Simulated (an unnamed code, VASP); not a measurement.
## One calculation of Si5C, two programs

```
CELL_PARAMETERS angstrom
2.75581 0.00000 0.00000
0.00000 2.75581 0.00000
0.00000 0.00000 11.69192
ATOMIC_POSITIONS crystal
Si 0.50000 0.50000 0.16667
Si 0.00000 0.00000 0.33333
Si 0.50000 0.50000 0.50000
Si 0.00000 0.00000 0.66667
Si 0.50000 0.50000 0.83333
C 0.00000 0.00000 0.00000
```

Alike in both runs: task single point; functional PBE; k mesh 6 × 6 × 2; occupations gaussian, width 0.1 eV; no spin polarisation.

|  | VASP | unnamed code |
| --- | --- | --- |
| version | VASP 6.6.1 | unnamed code |
| potentials or method | VASP PAW PBE potentials, release 64 (Si, C) | scalar-relativistic, plane waves, PAW |
| plane-wave cutoff (eV) | 520 | 420 |
| valence electrons in the cell | 24 | 24 |

```tsv
	VASP	unnamed code	unnamed code less VASP
gap on the k mesh at the Fermi level (eV)	none	none	-
pressure (GPa)	-8.8	-8.8	+0.01
traceless stress, the component that is largest in VASP (GPa)	-4.75	-4.76	-0.008
rms of the force components (eV/Å)	0.413	0.414	+0.0008
```

Atom by atom the forces differ by 0.001 eV/Å (rms over components). A gap of «none» marks a metal or a gap that the smearing closes. With one functional, cell and mesh, what is left measures potentials, basis and numerics.

The k mesh is coarse, so the values compare programs but aren't converged.

Run times:

|  | VASP | unnamed code |
| --- | --- | --- |
| wall time | not given | 5.5 s |
| run on | 1 core | 1 thread |
| processor | Intel Xeon Platinum 8375C (Ice Lake) | Intel Xeon at 2.5 GHz (Skylake/Cascade Lake) |
| launch command | `mpirun -np 1 vasp_std > vasp.out` | `dft run input.yaml --threads 1 --pin off --max-ram 2560MiB --backend cpu --events-out ev --progress --plain --runs-dir out` |

Each time is that of a single run on a host shared with other jobs, which can slow it. A time includes anything else that the run computed. The unnamed code was a development build. These times show the scale of the cost.
